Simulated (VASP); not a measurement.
NaCl: single point with PBEsol+D3(BJ)

Crystal: NaCl.

```
Na Cl
1.0
     0.00000    2.34132    2.34132
     2.34132    0.00000    2.34132
     2.34132    2.34132    0.00000
Na Cl
1 1
Direct
  0.00000 0.00000 0.00000
  0.50000 0.50000 0.50000
```

```json
{
  "Program": "VASP 6.6.1",
  "Task": "single point",
  "Functional": "PBEsol",
  "Dispersion": "D3(BJ)",
  "Potentials or basis": "VASP PAW PBE potentials, release 64 (Na_pv, Cl)",
  "Cutoff": "500 eV",
  "k mesh": "12 × 12 × 12",
  "Occupations": "gaussian, width 0.02 eV",
  "Spin": "no spin polarisation",
  "Dipole correction": "no",
  "Further INCAR settings": "ALGO = Normal; EDIFF = 1e-06; NBANDS = 14"
}
```

The pressure is 45.8 GPa and the band gap on the k mesh is 6.45 eV (least direct gap 7.84 eV). The dispersion energy per atom is -0.340 eV.

Levels at points of the mesh, in eV from the valence-band top:
```csv
k point,band 3,band 4,band 5,band 6,band 7,band 8,band 9,band 10,band 11,band 12
"(0.00, 0.00, 0.00)",-20.49,-14.87,0.00,0.00,0.00,8.14,10.88,10.88,10.88,14.07
"(0.50, 0.00, 0.00)",-20.50,-13.22,-4.48,-0.85,-0.85,7.70,11.84,11.84,15.51,18.61
"(0.50, 0.50, 0.00)",-20.56,-13.33,-3.79,-1.40,-1.40,6.45,8.85,15.94,17.06,19.59
```

Run time: 11 s on 1 thread of Intel Xeon 8481C, on a shared host, peak memory 0.16 GiB.

Caveat: the cell stands under pressure; the PAW data sets were made with another functional, which shifts forces and pressure a little. A k mesh can miss the band edges.
